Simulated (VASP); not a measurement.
Write the native input for VASP 6.6.1 that does the following.

| Quantity | Value |
| --- | --- |
| Task | relaxation of cell and atoms |
| Functional | PBE |
| Potentials or basis | VASP PAW PBE potentials, release 64 (Ga_d, Mo_sv) |
| Cutoff | 600 eV |
| k mesh | 4 × 4 × 4 |
| Occupations | gaussian, width 0.1 eV |
| Spin | no spin polarisation |
| Dipole correction | no |
| Further INCAR settings | ALGO = Normal; EDIFF = 1e-06; IBRION = 2; EDIFFG = -0.04; NSW = 90; ISIF = 3 |

The structure of Ga2Mo lies in POSCAR:

```
Ga2Mo
1.0
    0.0000000000      3.6916516883      3.6916516883
    3.6916516883      0.0000000000      3.6916516883
    3.6916516883      3.6916516883      0.0000000000
Ga Mo
4 2
Direct
    0.6250000000      0.6250000000      0.6250000000
    0.1250000000      0.6250000000      0.6250000000
    0.6250000000      0.6250000000      0.1250000000
    0.6250000000      0.1250000000      0.6250000000
    0.0000000000      0.0000000000      0.0000000000
    0.2500000000      0.2500000000      0.2500000000
```

One way to write it, as run:

INCAR

```
PREC = Accurate
ENCUT = 600
EDIFF = 1E-6
ISMEAR = 0
SIGMA = 0.1
LREAL = F
LASPH = T
NELM = 60
ALGO = Normal
ISIF = 3
LWAVE = F
LCHARG = F
GGA = PE
IBRION = 2
NSW = 90
EDIFFG = -0.04
```

KPOINTS

```
Automatic mesh
0
Gamma
  4 4 4
```

Potentials or basis: VASP PAW PBE potentials, release 64 (Ga_d, Mo_sv).

Launch:

```console
$ cat potpaw_PBE.64/Ga_d/POTCAR potpaw_PBE.64/Mo_sv/POTCAR > POTCAR
$ mpirun -np 1 vasp_std > vasp.out
```

Results of the run:

- Relaxed volume: 15.12 Å³/atom
- Relaxed cell: a = 5.043 Å, b = 5.043 Å, c = 5.043 Å, α = 60.00°, β = 60.00°, γ = 60.00°
- Space group after relaxing (to 0.1 Å): Fd-3m (No. 227)
- Energy gained by relaxing: 69.7 meV/atom
- Ionic steps: 3
- Pressure after relaxing: -0.1 GPa
- Band gap on the k mesh: zero (bands 40 and 41 overlap by 0.86 eV)

Caveat: the k points lie up to 0.38 Å⁻¹ apart in the final cell, too coarse for converged energies and pressures of a metal.

It took 93 s on 1 thread of Intel(R) Xeon(R) 6975P-C (Granite Rapids), on a shared host, peak memory 0.28 GiB.
